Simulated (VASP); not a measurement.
# Si3Ge (P1) in VASP: single point with PBEsol

Aim: the single point of Si3Ge with PBEsol.

Program: VASP 6.6.1. These are calculated values, not measurements. Logs are shortened: lines on timing, memory, paths and dates and some standing lists are left out, and cuts for length are marked.

## (1) The cell of the first run

The typed cell holds 16 atoms: a = 7.776 Å, b = 7.776 Å, c = 5.484 Å, α = 90.00°, β = 90.00°, γ = 90.00°.

## (2) Single point, PBEsol

INCAR

```
  PREC = Accurate
  ENCUT = 520
  EDIFF = 1E-7
  ISMEAR = -1
  SIGMA = 0.02
  LREAL = Auto
  LASPH = True
  NELM = 80
  ALGO = Normal
  ISIF = 2
  LWAVE = False
  LCHARG = False
  GGA = PS
  NBANDS = 66
```

KPOINTS

```
Automatic mesh
0
Gamma
  2 2 2
```

POSCAR

```
Si3Ge
1.0
    7.7761932354      0.0000000000      0.0000000000
    0.0000000000      7.7761932354      0.0000000000
    0.0000000000      0.0000000000      5.4836775972
Si Ge
12 4
Direct
    0.2546985318      0.0045702311      0.7713974655
    0.2476143457      0.2632770223      0.0027766038
    0.0010865214      0.2481508550      0.2568030259
    0.2411447277      0.5019682358      0.7372778447
    0.2509006581      0.7454025157     -0.0036672470
   -0.0023434346      0.7475934334      0.2269378493
    0.7592118433     -0.0067346577      0.7463555119
    0.7562845755      0.2411689040      0.0008880901
    0.5031911993      0.2520993165      0.2445404523
    0.7472063546      0.4938305780      0.7637739320
    0.7449218177      0.7480369667     -0.0018493064
    0.4972706931      0.7525513864      0.2423776702
    0.0136199033     -0.0082560963      0.4987103913
   -0.0112517780      0.5041006417      0.4950823516
    0.4997617578      0.0032567349      0.5054866831
    0.4974107359      0.5040251549      0.5055107546
```

Potentials or basis: VASP PAW PBE potentials, release 64 (Si, Ge_d).

Run with:

```bash
cat potpaw_PBE.64/Si/POTCAR potpaw_PBE.64/Ge_d/POTCAR > POTCAR
mpirun -np 1 vasp_std > vasp.out
```

OUTCAR:

```text
PREC = Accurate
   ENCUT = 520
   EDIFF = 1E-7
   ISMEAR = -1
   LREAL = Auto
   LASPH = True
   NELM = 80
   ISIF = 2
   GGA = PS

 ion  position               nearest neighbor table
   1  0.255  0.005  0.771-   5 2.36   2 2.38  15 2.40  13 2.40
   2  0.248  0.263  0.003-   4 2.36   3 2.37   1 2.38   9 2.39
   3  0.001  0.248  0.257-   8 2.37   2 2.37  14 2.38  13 2.40
   4  0.241  0.502  0.737-   2 2.36  16 2.36   5 2.37  14 2.37
   5  0.251  0.745  0.996-   6 2.34  12 2.34   1 2.36   4 2.37
   6  0.998  0.748  0.227-  11 2.33   5 2.34  14 2.40  13 2.42
[... 8 lines left out ...]
  15  0.500  0.003  0.505-   1 2.40   9 2.41   7 2.41  12 2.43
  16  0.497  0.504  0.506-   4 2.36  10 2.41  12 2.41   9 2.43

  LATTYP: Found a simple tetragonal cell.
 ALAT       =     7.7761932354
 C/A-ratio  =     0.7051879282

  Lattice vectors:

 A1 = (   7.7761932354,   0.0000000000,   0.0000000000)
 A2 = (   0.0000000000,   7.7761932354,   0.0000000000)
 A3 = (   0.0000000000,   0.0000000000,   5.4836775972)

Analysis of symmetry for initial positions (statically):
=====================================================================
 Subroutine PRICEL returns:
 Original cell was already a primitive cell.

 Routine SETGRP: Setting up the symmetry group for a
 simple tetragonal supercell.

 Subroutine GETGRP returns: Found  1 space group operations
 (whereof  1 operations were pure point group operations)
 out of a pool of 16 trial point group operations.

The static configuration has the point symmetry C_1 .

Analysis of symmetry for dynamics (positions and initial velocities):
=====================================================================
 Subroutine PRICEL returns:
 Original cell was already a primitive cell.

 Routine SETGRP: Setting up the symmetry group for a
 simple tetragonal supercell.

 Subroutine GETGRP returns: Found  1 space group operations
 (whereof  1 operations were pure point group operations)
 out of a pool of 16 trial point group operations.

The dynamic configuration has the point symmetry C_1 .

 Subroutine INISYM returns: Found  1 space group operations
 (whereof  1 operations are pure point group operations),
 and found     1 'primitive' translations

[... 105 lines left out ...]
   EDIFF  = 0.1E-06   stopping-criterion for ELM
   LREAL  =      T    real-space projection
   EDIFFG = 0.1E-05   stopping-criterion for IOM
   NSW    =      0    number of steps for IOM
   IBRION =     -1    ionic relax: 0-MD 1-quasi-New 2-CG
   NFREE  =      0    steps in history (QN), initial steepest desc. (CG)
   ISIF   =      2    stress and relaxation
   ISYM   =      2    0-nonsym 1-usesym 2-fastsym
   POTIM  = 0.5000    time-step for ionic-motion
   TEBEG  =    0.0;   TEEND  =   0.0 temperature during run
   PSTRESS=    0.0 pullay stress
   NELECT =     104.0000    total number of electrons
   NUPDOWN=      -1.0000    fix difference up-down
   EMIN   =  10.00;   EMAX   =-10.00  energy-range for DOS
   EFERMI =   0.00;   METHOD = LEGACY
   ISMEAR =    -1;   SIGMA  =   0.02  broadening in eV -4-tet -1-fermi 0-gaus
   EFERMI_NEDOS =   21; number of points for ismear=-14 and -15
   IALGO  =     38    algorithm
   IMIX   =      4    mixing-type and parameters
     AMIX     =   0.40;   BMIX     =  1.00
     AMIX_MAG =   1.60;   BMIX_MAG =  1.00
  volume/ion in A,a.u.               =      20.72       139.86
  Fermi-wavevector in a.u.,A,eV,Ry     =   1.112288  2.101920 16.832920  1.237185
  Thomas-Fermi vector in A             =   2.248861
   LORBIT       =      0    0 simple, 1 ext, 2 COOP (PROOUT), +10 PAW based schemes
   GGA     = PS    functional components
   LHFCALC =     F    Hartree Fock is set to
   AEXX    =    0.0000 exact exchange contribution
   IVDW    =     0    specifies the selected vdW correction
   LEPSILON=     F    determine dielectric tensor
   LRPA    =     F    only Hartree local field effects (RPA)
 non-spin polarized calculation
  energy-cutoff  :      520.00
  volume of cell :      331.59
 maximum number of plane-waves:      8952
 NGX is ok and might be reduce to    60
   NGX = 29   NGY = 29   NGZ = 21

 number of electron     103.9999965 magnetization

 Free energy of the ion-electron system (eV)
  ---------------------------------------------------
  ext. energy  EPLUGINS =         0.00000000
  ---------------------------------------------------
  free energy    TOTEN  =       -87.78972471 eV

  energy without entropy =      -87.78926839  energy(sigma->0) =      -87.78949655

 E-fermi :   5.6802     XC(G=0):  -9.7028

 val. band max:        5.5831088026   @ k =   0.0000   0.0000   0.0000
 cond. band min:       5.7771507254   @ k =   0.0000   0.0000   0.0000
 fundamental gap:      0.1940419228
 Fermi energy:         5.6801731638

 k-point     1 :       0.0000    0.0000    0.0000
  band No.  band energies     occupation
      1     -18.6879      2.00000
      2     -18.6791      2.00000
      3     -18.6734      2.00000
      4     -18.6594      2.00000
      5     -18.6562      2.00000
      6     -18.6523      2.00000
[... 525 lines left out ...]
     63      10.1098      0.00000
     64      10.1299      0.00000
 [bands above 64 left out]

------------------------ aborting loop because EDIFF is reached ----------------------------------------

  FORCE on cell =-STRESS in cart. coord.  units (eV):
  Direction    XX          YY          ZZ          XY          YZ          ZX
  --------------------------------------------------------------------------------------
  -------------------------------------------------------------------------------------
  Total        1.1633126     -0.3507716     -2.9607201      0.0156448     -0.4597505     -0.1608855
  in kB        5.6208373     -1.6948411    -14.3054634      0.0755918     -2.2214003     -0.7773586
  external PRESSURE =      -3.4598224 kB  Pullay stress =       0.0000000 kB

 VOLUME and BASIS-vectors are now :
 -----------------------------------------------------------------------------
  energy-cutoff  :      520.00
  volume of cell :      331.59
      direct lattice vectors                 reciprocal lattice vectors
     7.776193235  0.000000000  0.000000000     0.128597627  0.000000000  0.000000000
     0.000000000  7.776193235  0.000000000     0.000000000  0.128597627  0.000000000
     0.000000000  0.000000000  5.483677597     0.000000000  0.000000000  0.182359371

 POSITION                                       TOTAL-FORCE (eV/Angst)
 -----------------------------------------------------------------------------------
      1.98059      0.03554      4.23010        -0.032374     -0.027684     -0.127698
      1.92550      2.04729      0.01523         0.109619     -0.386673      0.097027
      0.00845      1.92967      1.40823         0.041598     -0.011501     -0.296450
      1.87519      3.90340      4.04299         0.138425      0.116999      0.466240
      1.95105      5.79639      5.46357        -0.039327      0.078611     -0.233761
      7.75797      5.81343      1.24445         0.108659      0.102060      0.527666
[... 8 lines left out ...]
      3.88624      0.02532      2.77193         0.119219     -0.051850     -0.205263
      3.86796      3.91940      2.77206         0.303518     -0.225201     -0.429904
 -----------------------------------------------------------------------------------
    total drift:                                0.005272     -0.007016      0.001969

  FREE ENERGIE OF THE ION-ELECTRON SYSTEM (eV)
  ---------------------------------------------------
  free  energy   TOTEN  =       -87.7897247056 eV

  energy  without entropy=      -87.7892683936  energy(sigma->0) =      -87.78949655
```

stdout:

```text
POSCAR found type information on POSCAR SiGe
 POSCAR found :  2 types and      16 ions
 scaLAPACK will be used
 -----------------------------------------------------------------------------
|                                                                             |
|                                                                             |
|     You enforced a specific xc type in the INCAR file but a different       |
|     I HOPE YOU KNOW WHAT YOU ARE DOING!                                     |
|                                                                             |
 -----------------------------------------------------------------------------

 LDA part: xc-table for (Slater+PW92), standard interpolation
 POSCAR, INCAR and KPOINTS ok, starting setup
 FFT: planning ... GRIDC
 FFT: planning ... GRID_SOFT
 FFT: planning ... GRID
 WAVECAR not read
 entering main loop
```

Run time: 2.4 min. Hardware: 1 thread of AMD EPYC 9R45 (Zen 5), shared host; peak memory 0.38 GiB.

What came out:

| Property | Result |
| --- | --- |
| Free energy | -87.7897 eV |
| Pressure | -0.3 GPa |
| Largest force | 0.572 eV/Å |
| Band gap on the k mesh | 0.19 eV |

Forces in eV/Å, atoms in the order of the input:
```
Si  -0.032 -0.028 -0.128
Si   0.110 -0.387  0.097
Si   0.042 -0.012 -0.296
Si   0.138  0.117  0.466
Si  -0.039  0.079 -0.234
Si   0.109  0.102  0.528
Si  -0.240  0.150  0.023
Si  -0.132 -0.084  0.071
Si  -0.114  0.148 -0.039
Si  -0.119  0.153 -0.036
Si   0.016  0.029 -0.192
Si   0.023 -0.001  0.482
Ge  -0.173  0.073 -0.026
Ge  -0.011 -0.062 -0.082
Ge   0.119 -0.052 -0.205
Ge   0.304 -0.225 -0.430
```

Stress tensor (GPa, compression positive):
```
 0.56  0.01 -0.08
 0.01 -0.17 -0.22
-0.08 -0.22 -1.43
```

Caveat: the k points lie up to 0.57 Å⁻¹ apart; the atoms stand as in a frame of molecular dynamics; the PAW data sets were made with another functional, which shifts forces and pressure a little.
